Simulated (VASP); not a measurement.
# MgF2 (Fm-3m) in VASP: single point with PBE

Aim: the single point of MgF2 with PBE.

Everything below comes from runs of VASP 6.6.1. Logs are shortened: lines on timing, memory, paths and dates and some standing lists are left out, and cuts for length are marked.

## (1) The cell of the first run

Symmetry: Fm-3m, No. 225, cubic system. The conventional cell has a = 5.085 Å, b = 5.085 Å, c = 5.085 Å, α = 90.00°, β = 90.00°, γ = 90.00°. Within 2.9 Å of Mg (site symmetry m-3m) lie 8 F at 2.20 Å. F (site symmetry -43m) has 4 Mg at 2.20 Å and 6 F at 2.54 Å within 2.9 Å.

## (2) Single point, PBE

INCAR reads:

```
SYSTEM = MgF2
  PREC = Accurate
  ENCUT = 840
  EDIFF = 1E-6
  ISMEAR = 0
  SIGMA = 0.1
  LREAL = .FALSE.
  LASPH = .TRUE.
  NELM = 120
  ALGO = Normal
  ISIF = 2
  LWAVE = .FALSE.
  LCHARG = .TRUE.
  GGA = PE
  LELF = .TRUE.
  LVHAR = .TRUE.
  NBANDS = 19
  GGA_COMPAT = .FALSE.
```

KPOINTS reads:

```
Automatic mesh
0
G
  6 6 6
  0 0 0
```

POSCAR reads:

```
MgF2
1.0
    0.0000000000      2.5423616512      2.5423616512
    2.5423616512      0.0000000000      2.5423616512
    2.5423616512      2.5423616512      0.0000000000
Mg F
1 2
Direct
    0.0000000000      0.0000000000      0.0000000000
    0.7500000000      0.7500000000      0.7500000000
    0.2500000000      0.2500000000      0.2500000000
```

Potentials or basis: VASP PAW PBE potentials, release 64 (Mg_sv, F).

Launch:

```sh
$ cat potpaw_PBE.64/Mg_sv/POTCAR potpaw_PBE.64/F/POTCAR > POTCAR
$ mpirun -np 1 vasp_std > vasp.out
```

OUTCAR:

```text
SYSTEM = MgF2
   PREC = Accurate
   ENCUT = 840
   EDIFF = 1E-6
   ISMEAR = 0
   LREAL = .FALSE.
   LASPH = .TRUE.
   NELM = 120
   ISIF = 2
   GGA = PE

 ion  position               nearest neighbor table
   1  0.000  0.000  0.000-
   2  0.750  0.750  0.750-
   3  0.250  0.250  0.250-

  LATTYP: Found a face centered cubic cell.
 ALAT       =     5.0847233024

  Lattice vectors:

 A1 = (   0.0000000000,   2.5423616512,   2.5423616512)
 A2 = (   2.5423616512,   0.0000000000,   2.5423616512)
 A3 = (   2.5423616512,   2.5423616512,   0.0000000000)

Analysis of symmetry for initial positions (statically):
=====================================================================
 Subroutine PRICEL returns:
 Original cell was already a primitive cell.

 Routine SETGRP: Setting up the symmetry group for a
 face centered cubic supercell.

 Subroutine GETGRP returns: Found 48 space group operations
 (whereof 48 operations were pure point group operations)
 out of a pool of 48 trial point group operations.

The static configuration has the point symmetry O_h .

Analysis of symmetry for dynamics (positions and initial velocities):
=====================================================================
 Subroutine PRICEL returns:
 Original cell was already a primitive cell.

 Routine SETGRP: Setting up the symmetry group for a
 face centered cubic supercell.

 Subroutine GETGRP returns: Found 48 space group operations
 (whereof 48 operations were pure point group operations)
 out of a pool of 48 trial point group operations.

The dynamic configuration has the point symmetry O_h .

 Subroutine INISYM returns: Found 48 space group operations
 (whereof 48 operations are pure point group operations),
 and found     1 'primitive' translations

----------------------------------------------------------------------------------------

                                     Primitive cell

  volume of cell :      32.8656

  direct lattice vectors                    reciprocal lattice vectors
     0.000000000  2.542361651  2.542361651    -0.196667535  0.196667535  0.196667535
     2.542361651  0.000000000  2.542361651     0.196667535 -0.196667535  0.196667535
     2.542361651  2.542361651  0.000000000     0.196667535  0.196667535 -0.196667535

  length of vectors
     3.595442328  3.595442328  3.595442328     0.340638163  0.340638163  0.340638163

  position of ions in fractional coordinates (direct lattice)
     0.000000000  0.000000000  0.000000000
     0.750000000  0.750000000  0.750000000
     0.250000000  0.250000000  0.250000000

  ion indices of the primitive-cell ions
   primitive index   ion index
                 1           1
                 2           2
                 3           3

----------------------------------------------------------------------------------------

 KPOINTS: Automatic mesh

Automatic generation of k-mesh.
 Grid dimensions read from file:
 generate k-points for:    6    6    6

 Generating k-lattice:

  Cartesian coordinates                     Fractional coordinates (reciprocal lattice)
    -0.032777923  0.032777923  0.032777923     0.166666667  0.000000000  0.000000000
     0.032777923 -0.032777923  0.032777923     0.000000000  0.166666667  0.000000000
     0.032777923  0.032777923 -0.032777923     0.000000000  0.000000000  0.166666667

  Length of vectors
     0.056773027  0.056773027  0.056773027

  Shift w.r.t. Gamma in fractional coordinates (k-lattice)
     0.000000000  0.000000000  0.000000000

 Subroutine IBZKPT returns following result:
 ===========================================

 Found     16 irreducible k-points:

 Following reciprocal coordinates:
            Coordinates               Weight
  0.000000  0.000000  0.000000      1.000000
  0.166667  0.000000  0.000000      8.000000
  0.333333  0.000000  0.000000      8.000000
  0.500000  0.000000  0.000000      4.000000
  0.166667  0.166667  0.000000      6.000000
  0.333333  0.166667  0.000000     24.000000
[... 8 lines left out ...]
 -0.333333  0.333333  0.166667     24.000000
 -0.333333  0.500000  0.166667     12.000000
   k-points           NKPTS =     16   k-points in BZ     NKDIM =     16   number of bands    NBANDS=     19
   number of dos      NEDOS =    301   number of ions     NIONS =      3
   total plane-waves  NPLWV =  46656
   dimension x,y,z NGX =    36 NGY =   36 NGZ =   36
   dimension x,y,z NGXF=    72 NGYF=   72 NGZF=   72
   ions per type =               1   2
   NGX,Y,Z   is equivalent  to a cutoff of  16.65, 16.65, 16.65 a.u.
   NGXF,Y,Z  is equivalent  to a cutoff of  33.29, 33.29, 33.29 a.u.
 SYSTEM =  MgF2
   PREC   = accura    normal or accurate (medium, high low for compatibility)
   ISTART =      0    job   : 0-new  1-cont  2-samecut
   ICHARG =      2    charge: 1-file 2-atom 10-const
   ISPIN  =      1    spin polarized calculation?
   LNONCOLLINEAR =      F non collinear calculations
   LSORBIT =      F    spin-orbit coupling
   LASPH  =      T    aspherical Exc in radial PAW
   ENCUT  =  840.0 eV  61.74 Ry    7.86 a.u.   8.50  8.50  8.50*2*pi/ulx,y,z
   NELM   =    120;   NELMIN=  2; NELMDL= -5     # of ELM steps
   EDIFF  = 0.1E-05   stopping-criterion for ELM
   LREAL  =      F    real-space projection
   EDIFFG = 0.1E-04   stopping-criterion for IOM
   NSW    =      0    number of steps for IOM
   IBRION =     -1    ionic relax: 0-MD 1-quasi-New 2-CG
   NFREE  =      0    steps in history (QN), initial steepest desc. (CG)
   ISIF   =      2    stress and relaxation
   ISYM   =      2    0-nonsym 1-usesym 2-fastsym
   POTIM  = 0.5000    time-step for ionic-motion
   TEBEG  =    0.0;   TEEND  =   0.0 temperature during run
   PSTRESS=    0.0 pullay stress
   NELECT =      24.0000    total number of electrons
   NUPDOWN=      -1.0000    fix difference up-down
   EMIN   =  10.00;   EMAX   =-10.00  energy-range for DOS
   EFERMI =   0.00;   METHOD = LEGACY
   ISMEAR =     0;   SIGMA  =   0.10  broadening in eV -4-tet -1-fermi 0-gaus
   EFERMI_NEDOS =   21; number of points for ismear=-14 and -15
   IALGO  =     38    algorithm
   IMIX   =      4    mixing-type and parameters
     AMIX     =   0.40;   BMIX     =  1.00
     AMIX_MAG =   1.60;   BMIX_MAG =  1.00
  volume/ion in A,a.u.               =      10.96        73.93
  Fermi-wavevector in a.u.,A,eV,Ry     =   1.474228  2.785887 29.570188  2.173347
  Thomas-Fermi vector in A             =   2.589025
   LORBIT       =      0    0 simple, 1 ext, 2 COOP (PROOUT), +10 PAW based schemes
   GGA     = PE    functional components
   LHFCALC =     F    Hartree Fock is set to
   AEXX    =    0.0000 exact exchange contribution
   IVDW    =     0    specifies the selected vdW correction
   LEPSILON=     F    determine dielectric tensor
   LRPA    =     F    only Hartree local field effects (RPA)
 non-spin polarized calculation
 Gauss-broadening in eV      SIGMA  =   0.10
  energy-cutoff  :      840.00
  volume of cell :       32.87
 maximum number of plane-waves:      1853
 NGX is ok and might be reduce to    36
   NGX = 17   NGY = 17   NGZ = 17

 number of electron      23.9999994 magnetization

 Free energy of the ion-electron system (eV)
  ---------------------------------------------------
  ext. energy  EPLUGINS =         0.00000000
  ---------------------------------------------------
  free energy    TOTEN  =       -15.25776118 eV

  energy without entropy =      -15.25776118  energy(sigma->0) =      -15.25776118

 E-fermi :   0.0087     XC(G=0):  -9.9560

 val. band max:       -0.6277023644   @ k =   0.5000   0.5000   0.0000
 cond. band min:       5.2149116039   @ k =   0.0000   0.0000   0.0000
 fundamental gap:      5.8426139683
 Fermi energy:         0.0087315436

 k-point     1 :       0.0000    0.0000    0.0000
  band No.  band energies     occupation
      1     -72.7033      2.00000
      2     -39.4557      2.00000
      3     -39.4557      2.00000
      4     -39.4557      2.00000
      5     -21.5971      2.00000
      6     -20.0196      2.00000
[... 11 lines left out ...]
     18      17.4356      0.00000
     19      19.9516      0.00000

 k-point     2 :       0.1667    0.0000    0.0000
  band No.  band energies     occupation
      1     -72.7031      2.00000
      2     -39.4587      2.00000
      3     -39.4561      2.00000
      4     -39.4561      2.00000
      5     -21.4785      2.00000
      6     -20.1181      2.00000
[... 11 lines left out ...]
     18      17.4111      0.00000
     19      21.0201      0.00000

 k-point     3 :       0.3333    0.0000    0.0000
  band No.  band energies     occupation
      1     -72.7030      2.00000
      2     -39.4650      2.00000
      3     -39.4569      2.00000
      4     -39.4569      2.00000
      5     -21.1668      2.00000
      6     -20.3877      2.00000
[... 11 lines left out ...]
     18      17.2416      0.00000
     19      20.5703      0.00000

 k-point     4 :       0.5000    0.0000    0.0000
  band No.  band energies     occupation
      1     -72.7025      2.00000
      2     -39.4679      2.00000
      3     -39.4572      2.00000
      4     -39.4572      2.00000
      5     -20.7846      2.00000
      6     -20.7478      2.00000
[... 11 lines left out ...]
     18      16.9039      0.00000
     19      20.4214      0.00000

 k-point     5 :       0.1667    0.1667    0.0000
  band No.  band energies     occupation
      1     -72.7031      2.00000
      2     -39.4590      2.00000
      3     -39.4566      2.00000
      4     -39.4566      2.00000
      5     -21.4452      2.00000
      6     -20.1404      2.00000
[... 11 lines left out ...]
     18      18.0716      0.00000
     19      21.4742      0.00000
[... 158 lines left out ...]
      2     -39.4686      2.00000
      3     -39.4593      2.00000
      4     -39.4593      2.00000
      5     -20.9518      2.00000
      6     -20.4808      2.00000
[... 11 lines left out ...]
     18      18.0867      0.00000
     19      22.8709      0.00000

 k-point    14 :       0.5000    0.3333    0.1667
  band No.  band energies     occupation
      1     -72.7026      2.00000
      2     -39.4652      2.00000
      3     -39.4604      2.00000
      4     -39.4581      2.00000
      5     -21.0002      2.00000
      6     -20.4940      2.00000
[... 11 lines left out ...]
     18      18.4583      0.00000
     19      20.7016      0.00000

 k-point    15 :      -0.3333    0.3333    0.1667
  band No.  band energies     occupation
      1     -72.7025      2.00000
      2     -39.4653      2.00000
      3     -39.4624      2.00000
      4     -39.4587      2.00000
      5     -20.7394      2.00000
      6     -20.7301      2.00000
[... 11 lines left out ...]
     18      17.9647      0.00000
     19      21.7593      0.00000

 k-point    16 :      -0.3333    0.5000    0.1667
  band No.  band energies     occupation
      1     -72.7024      2.00000
      2     -39.4663      2.00000
      3     -39.4617      2.00000
      4     -39.4595      2.00000
      5     -20.8398      2.00000
      6     -20.6047      2.00000
[... 11 lines left out ...]
     18      19.5619      0.00000
     19      20.1209      0.00000

------------------------ aborting loop because EDIFF is reached ----------------------------------------

  FORCE on cell =-STRESS in cart. coord.  units (eV):
  Direction    XX          YY          ZZ          XY          YZ          ZX
  --------------------------------------------------------------------------------------
  -------------------------------------------------------------------------------------
  Total       -0.9993095     -0.9993095     -0.9993095      0.0000000      0.0000000     -0.0000000
  in kB      -48.7156651    -48.7156651    -48.7156651      0.0000000      0.0000000     -0.0000000
  external PRESSURE =     -48.7156651 kB  Pullay stress =       0.0000000 kB

 VOLUME and BASIS-vectors are now :
 -----------------------------------------------------------------------------
  energy-cutoff  :      840.00
  volume of cell :       32.87
      direct lattice vectors                 reciprocal lattice vectors
     0.000000000  2.542361651  2.542361651    -0.196667535  0.196667535  0.196667535
     2.542361651  0.000000000  2.542361651     0.196667535 -0.196667535  0.196667535
     2.542361651  2.542361651  0.000000000     0.196667535  0.196667535 -0.196667535

 POSITION                                       TOTAL-FORCE (eV/Angst)
 -----------------------------------------------------------------------------------
      0.00000      0.00000      0.00000        -0.000000     -0.000000     -0.000000
      3.81354      3.81354      3.81354         0.000000     -0.000000      0.000000
      1.27118      1.27118      1.27118        -0.000000      0.000000     -0.000000
 -----------------------------------------------------------------------------------
    total drift:                                0.000000      0.000000      0.000000

  FREE ENERGIE OF THE ION-ELECTRON SYSTEM (eV)
  ---------------------------------------------------
  free  energy   TOTEN  =       -15.2577611768 eV

  energy  without entropy=      -15.2577611768  energy(sigma->0) =      -15.25776118
```

Run time: 26 s. Hardware: 1 thread of Intel Xeon Platinum 8259CL at 2.50GHz (Skylake/Cascade Lake), shared host; peak memory 0.2 GiB.

What came out:

* Free energy: -15.2578 eV
* Pressure: -4.9 GPa
* Band gap on the k mesh: 5.84 eV (least direct gap 6.44 eV)

Caveat: the cell stands under tension.
